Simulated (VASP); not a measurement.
# B6N (R-3m) in VASP: notebook, part 2 of 2

VASP 6.6.1. Earlier steps stand in the parts before.

## (4) Relaxation of cell and atoms, PBE

This run uses another cell than the first one, of 7.68 Å³/atom.

The input, INCAR:

```
SYSTEM = B6N
  PREC = Accurate
  ENCUT = 600
  EDIFF = 1E-6
  ISMEAR = 0
  SIGMA = 0.2
  LREAL = .False.
  LASPH = .True.
  NELM = 80
  ALGO = Normal
  ISIF = 3
  LWAVE = .False.
  LCHARG = .False.
  GGA = PE
  IBRION = 2
  NSW = 36
  EDIFFG = -0.08
```

The input, KPOINTS:

```
regular mesh
0
Gamma
  4 4 4
  0 0 0
```

The input, POSCAR:

```
B6N
1.0
    2.7285000000      1.5753002100      4.1666666700
   -2.7285000000      1.5753002100      4.1666666700
    0.0000000000     -3.1506004200      4.1666666700
B N
12 2
Direct
    0.6680000000      0.2050000000      0.2050000000
    0.2050000000      0.2050000000      0.6680000000
    0.2050000000      0.6680000000      0.2050000000
    0.9990000000      0.3260000000      0.9990000000
    0.9990000000      0.9990000000      0.3260000000
    0.3260000000      0.9990000000      0.9990000000
    0.7950000000      0.3320000000      0.7950000000
    0.3320000000      0.7950000000      0.7950000000
    0.7950000000      0.7950000000      0.3320000000
    0.6740000000      0.0010000000      0.0010000000
    0.0010000000      0.6740000000      0.0010000000
    0.0010000000      0.0010000000      0.6740000000
    0.3770000000      0.3770000000      0.3770000000
    0.6230000000      0.6230000000      0.6230000000
```

Command:

```bash
$ cat potpaw_PBE.64/B/POTCAR potpaw_PBE.64/N/POTCAR > POTCAR
$ mpirun -np 1 vasp_std > vasp.out
```

It took 2.3 min on 1 thread of Intel Xeon 6975P-C (Granite Rapids), shared host; peak memory 0.27 GiB.

The run converged. Its results:

- Free energy: -101.9664 eV
- Relaxed volume: 7.45 Å³/atom
- Relaxed cell: a = 5.143 Å, b = 5.143 Å, c = 5.143 Å, α = 63.85°, β = 63.85°, γ = 63.85°
- Space group after relaxing (to 0.1 Å): R-3m (No. 166)
- Energy gained by relaxing: 30.5 meV/atom
- Ionic steps: 7
- Pressure after relaxing: 0.1 GPa
- Largest force after relaxing: 0.051 eV/Å
- Band gap on the k mesh: zero (bands 23 and 24 overlap by 0.14 eV)

Forces on the atoms (eV/Å):
```
B    0.016  0.009 -0.048
B    0.000 -0.019 -0.048
B   -0.016  0.009 -0.048
B   -0.019  0.011  0.022
B    0.000 -0.021  0.022
B    0.019  0.011  0.022
B    0.016 -0.009  0.048
B   -0.016 -0.009  0.048
B    0.000  0.019  0.048
B   -0.019 -0.011 -0.022
B    0.019 -0.011 -0.022
B    0.000  0.021 -0.022
N    0.000  0.000 -0.040
N    0.000  0.000  0.040
```

Stress tensor (GPa, compression positive):
```
 0.18  0.00  0.00
 0.00  0.18  0.00
 0.00  0.00 -0.11
```

The path:
| step | energy change (eV) | largest force (eV/Å) | pressure (GPa) | volume (Å³) |
| --- | --- | --- | --- | --- |
| 1 | 0.0000 | 1.5821 | -3.89 | 107.46 |
| 2 | -0.3684 | 0.8896 | -0.74 | 104.57 |
| 3 | -0.4054 | 0.2922 | -1.80 | 105.18 |
| 4 | -0.4054 | 0.2871 | -1.74 | 105.14 |
| 5 | -0.4220 | 0.1230 | 1.38 | 103.76 |
| 6 | -0.4235 | 0.1155 | 0.68 | 104.06 |
| 7 | -0.4266 | 0.0511 | 0.08 | 104.35 |

Final structure:
```yaml
crystal:
  lattice:
    - [2.71961, 1.57017, 4.07279]
    - [-2.71961, 1.57017, 4.07279]
    - [0.00000, -3.14033, 4.07279]
  atoms:
    - { symbol: B, position: [0.67130, 0.20383, 0.20383] }
    - { symbol: B, position: [0.20383, 0.20383, 0.67130] }
    - { symbol: B, position: [0.20383, 0.67130, 0.20383] }
    - { symbol: B, position: [0.00088, 0.33525, 0.00088] }
    - { symbol: B, position: [0.00088, 0.00088, 0.33525] }
    - { symbol: B, position: [0.33525, 0.00088, 0.00088] }
    - { symbol: B, position: [0.79617, 0.32870, 0.79617] }
    - { symbol: B, position: [0.32870, 0.79617, 0.79617] }
    - { symbol: B, position: [0.79617, 0.79617, 0.32870] }
    - { symbol: B, position: [0.66475, 0.99912, 0.99912] }
    - { symbol: B, position: [0.99912, 0.66475, 0.99912] }
    - { symbol: B, position: [0.99912, 0.99912, 0.66475] }
    - { symbol: N, position: [0.37407, 0.37407, 0.37407] }
    - { symbol: N, position: [0.62593, 0.62593, 0.62593] }
```

Levels at points of the mesh, in eV from the Fermi level:
```csv
k point,band 19,band 20,band 21,band 22,band 23,band 24,band 25,band 26,band 27,band 28
"(0.00, 0.00, 0.00)",-1.95,-1.84,-1.34,-0.27,-0.27,0.13,5.96,5.96,6.86,7.33
"(0.50, 0.00, 0.00)",-2.10,-1.81,-1.14,-0.70,-0.24,-0.23,4.81,4.87,5.59,6.10
"(0.50, 0.50, 0.00)",-2.51,-2.18,-1.86,-1.52,-0.23,1.28,3.61,4.17,6.16,6.60
"(0.50, 0.50, 0.50)",-2.54,-1.79,-0.95,-0.95,-0.90,1.03,3.72,4.45,4.45,4.83
```

Caveat: semilocal functionals underestimate gaps, so a narrow gap can read as zero; the relaxation stopped at a loose force limit of 0.08 eV/Å, so its end isn't a converged minimum.

## (5) Relaxation of cell and atoms, PBE

The input, INCAR:

```
SYSTEM = B6N
ALGO = Normal ; EDIFF = 1E-6
EDIFFG = -0.01 ; ENCUT = 600
GGA = PE ; IBRION = 2
ISIF = 3 ; ISMEAR = 0
LASPH = .True. ; LCHARG = .False.
LREAL = .False. ; LWAVE = .False.
NELM = 100 ; NSW = 100
PREC = Accurate ; SIGMA = 0.1
```

The input, KPOINTS:

```
k-points
0
Gamma
  6 6 6
  0 0 0
```

The input, POSCAR:

```
B6N
1.0
    2.7206445101      1.5707648403      4.0780144184
   -2.7206445101      1.5707648403      4.0780144184
    0.0000000000     -3.1415296806      4.0780144184
B N
12 2
Direct
    0.6710389923      0.2034426822      0.2034426822
    0.2034426822      0.2034426822      0.6710389923
    0.2034426822      0.6710389923      0.2034426822
    0.0009142905      0.3353407523      0.0009142905
    0.0009142905      0.0009142905      0.3353407523
    0.3353407523      0.0009142905      0.0009142905
    0.7965573178      0.3289610077      0.7965573178
    0.3289610077      0.7965573178      0.7965573178
    0.7965573178      0.7965573178      0.3289610077
    0.6646592477      0.9990857095      0.9990857095
    0.9990857095      0.6646592477      0.9990857095
    0.9990857095      0.9990857095      0.6646592477
    0.3732355105      0.3732355105      0.3732355105
    0.6267644895      0.6267644895      0.6267644895
```

Command:

```bash
$ cat potpaw_PBE.64/B/POTCAR potpaw_PBE.64/N/POTCAR > POTCAR
$ mpirun -np 1 vasp_std > vasp.out
```

Wall time 2.1 min (1 thread of Intel Xeon 6975P-C (Granite Rapids), shared host); peak memory 0.3 GiB.

It converged, with:

- Free energy: -101.9515 eV
- Relaxed volume: 7.46 Å³/atom
- Relaxed cell: a = 5.145 Å, b = 5.145 Å, c = 5.145 Å, α = 63.85°, β = 63.85°, γ = 63.85°
- Space group after relaxing (to 0.1 Å): R-3m (No. 166)
- Energy gained by relaxing: 0.0 meV/atom
- Ionic steps: 4
- Pressure after relaxing: 0.0 GPa
- Largest force after relaxing: 0.006 eV/Å
- Band gap on the k mesh: zero (bands 23 and 24 overlap by 0.38 eV)

Forces in eV/Å, atoms in the order of the input:
```
B    0.001  0.000 -0.002
B    0.000 -0.001 -0.002
B   -0.001  0.000 -0.002
B   -0.003  0.002  0.000
B    0.000 -0.003  0.000
B    0.003  0.002  0.000
B    0.001  0.000  0.002
B   -0.001  0.000  0.002
B    0.000  0.001  0.002
B   -0.003 -0.002  0.000
B    0.003 -0.002  0.000
B    0.000  0.003  0.000
N    0.000  0.000 -0.006
N    0.000  0.000  0.006
```

Stress tensor (GPa, compression positive):
```
-0.03  0.00  0.00
 0.00 -0.03  0.00
 0.00  0.00  0.06
```

Step by step:
```csv
step,energy change (eV),largest force (eV/Å),pressure (GPa),volume (Å³)
1,0.0000,0.0327,-0.14,104.56
2,-0.0002,0.0154,0.08,104.46
3,-0.0002,0.0136,0.11,104.45
4,-0.0003,0.0061,0.00,104.50
```

Final structure:
```cif
data_structure
_symmetry_space_group_name_H-M 'P 1'
_symmetry_Int_Tables_number 1
_cell_length_a 5.1454
_cell_length_b 5.1454
_cell_length_c 5.1454
_cell_angle_alpha 63.849
_cell_angle_beta 63.849
_cell_angle_gamma 63.849
_cell_volume 104.50
loop_
_atom_site_label
_atom_site_type_symbol
_atom_site_fract_x
_atom_site_fract_y
_atom_site_fract_z
_atom_site_occupancy
B1 B 0.67101 0.20337 0.20337 1
B2 B 0.20337 0.20337 0.67101 1
B3 B 0.20337 0.67101 0.20337 1
B4 B 0.00109 0.33522 0.00109 1
B5 B 0.00109 0.00109 0.33522 1
B6 B 0.33522 0.00109 0.00109 1
B7 B 0.79663 0.32899 0.79663 1
B8 B 0.32899 0.79663 0.79663 1
B9 B 0.79663 0.79663 0.32899 1
B10 B 0.66478 0.99891 0.99891 1
B11 B 0.99891 0.66478 0.99891 1
B12 B 0.99891 0.99891 0.66478 1
N1 N 0.37300 0.37300 0.37300 1
N2 N 0.62700 0.62700 0.62700 1
```

Levels at points of the mesh, in eV from the Fermi level:
```csv
k point,band 19,band 20,band 21,band 22,band 23,band 24,band 25,band 26,band 27,band 28
"(0.00, 0.00, 0.00)",-1.92,-1.83,-1.34,-0.26,-0.26,0.16,5.94,5.94,6.86,7.34
"(0.50, 0.00, 0.00)",-2.09,-1.80,-1.13,-0.69,-0.23,-0.19,4.82,4.91,5.63,6.11
"(0.50, 0.50, 0.00)",-2.48,-2.15,-1.86,-1.50,-0.20,1.31,3.62,4.18,6.19,6.61
"(0.50, 0.50, 0.50)",-2.51,-1.78,-0.92,-0.92,-0.91,1.05,3.74,4.43,4.43,4.88
```

Caveat: semilocal functionals underestimate gaps, so a narrow gap can read as zero.

## (6) The runs side by side

```tsv
task	cell	k mesh	cutoff (eV)	smearing	gap on the mesh (eV)	pressure (GPa)	relaxed volume (Å³/atom)	largest force (eV/Å)
single point	a = 5.148 Å, angles 63.8°, 14 atoms, atomic positions A	4 × 4 × 4	520	gaussian 0.2 eV	none	-0.1	-	0.01
single point	a = 5.147 Å, angles 63.8°, 14 atoms, atomic positions A	6 × 6 × 6	520	gaussian 0.1 eV	none	0.0	-	0.01
relaxation of cell and atoms	relaxed from a = 5.224 Å, angles 63.0°, 14 atoms, atomic positions B	4 × 4 × 4	600	gaussian 0.2 eV	none	0.1	7.45	0.05
relaxation of cell and atoms	relaxed from a = 5.148 Å, angles 63.8°, 14 atoms, atomic positions A	6 × 6 × 6	600	gaussian 0.1 eV	none	0.0	7.46	0.01
```

Alike in all rows: level PBE; potentials or basis VASP PAW PBE potentials, release 64 (B, N); no spin polarisation.

Caveats: semilocal functionals underestimate gaps, so a narrow gap can read as zero; the relaxation stopped at a loose force limit of 0.08 eV/Å, so its end isn't a converged minimum (at least some runs).

Absolute energies hang on the potentials; compare differences alone.
